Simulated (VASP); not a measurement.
A run of VASP 6.6.1:

File INCAR:

```
  PREC = Accurate
  ENCUT = 600
  EDIFF = 1E-6
  ISMEAR = 0
  SIGMA = 0.2
  LREAL = False
  LASPH = True
  NELM = 120
  ALGO = Normal
  ISIF = 2
  LWAVE = False
  LCHARG = False
  GGA = PE
  NBANDS = 46
  GGA_COMPAT = False
```

File KPOINTS:

```
regular mesh
0
Gamma
  4 4 3
```

POSCAR

```
W5C
1.0
    5.0200050611      0.0000000034      0.0000000000
   -2.5100025335      4.3474519084      0.0000000000
    0.0000000000      0.0000000000      6.2145548726
W C
5 1
Direct
    0.0000000000      0.0000000000      0.8028333078
    0.0000000000      0.0000000000      0.1971666922
    0.5000000000      0.0000000000      0.5000000000
    0.0000000000      0.5000000000      0.5000000000
    0.5000000000      0.5000000000      0.5000000000
    0.0000000000      0.0000000000      0.5000000000
```

Potentials or basis: VASP PAW PBE potentials, release 64 (W_sv, C).

Launch:

```sh
$ cat potpaw_PBE.64/W_sv/POTCAR potpaw_PBE.64/C/POTCAR > POTCAR
$ mpirun -np 1 vasp_std > vasp.out
```

Hardware: 1 thread of Intel(R) Xeon(R) Processor (Emerald Rapids), with other jobs on the host.

Problem. How long does it take, and how much memory?

Solution. Run time: 78 s on 1 thread of Intel(R) Xeon(R) Processor (Emerald Rapids) (shared host), peak memory 0.28 GiB. Counts: scf iterations 15, k points 8.
